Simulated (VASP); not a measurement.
ZnRe:

```
CELL_PARAMETERS angstrom
3.91500 0.00000 0.00000
0.00000 3.91500 0.00000
0.00000 0.00000 3.91500
ATOMIC_POSITIONS crystal
Zn 0.00000 0.00000 0.00000
Zn 0.00000 0.50000 0.50000
Re 0.50000 0.00000 0.50000
Re 0.50000 0.50000 0.00000
```

| Item | Value |
| --- | --- |
| Program | VASP 6.6.1 |
| Task | relaxation of volume and atoms at fixed shape |
| Functional | LDA |
| Potentials or basis | VASP PAW LDA potentials, release 64 (Zn, Re) |
| Cutoff | 600 eV |
| k mesh | 5 × 5 × 5 |
| Occupations | gaussian, width 0.05 eV |
| Spin | no spin polarisation |

At the start: pressure -18.5 GPa; volume 15.00 Å³/atom.

Problem. Where does the relaxation end?

Solution. Over 7 steps the energy falls by 82.6 meV/atom and the volume is 13.70 Å³/atom (-8.7 %); space group P4/mmm (No. 123, to 0.1 Å) before and after.

Step by step:
```
step  energy change (eV)  largest force (eV/Å)  pressure (GPa)  volume (Å³)
   1              0.0000                0.0000          -18.52        60.01
   2              1.1415                0.0000           64.10        46.17
   3             -0.3291                0.0000           -1.14        55.07
   4             -0.3301                0.0000           -0.44        54.87
   5             -0.3302                0.0000            0.17        54.75
   6             -0.3302                0.0000           -0.33        54.85
   7             -0.3303                0.0000            0.01        54.78
```

Final structure:
```
Zn Re
1.0
     3.79788    0.00000    0.00000
     0.00000    3.79788    0.00000
     0.00000    0.00000    3.79788
Zn Re
2 2
Cartesian
  0.0000 0.0000 0.0000
  0.0000 1.8989 1.8989
  1.8989 0.0000 1.8989
  1.8989 1.8989 0.0000
```

The LDA cell relaxation behind this (4 atoms in its input) took 1.8 min of wall time on one MPI rank of Intel Xeon 8481C. The command was `mpirun -np 1 vasp_std > vasp.out`. The host was shared, so the time is rough.
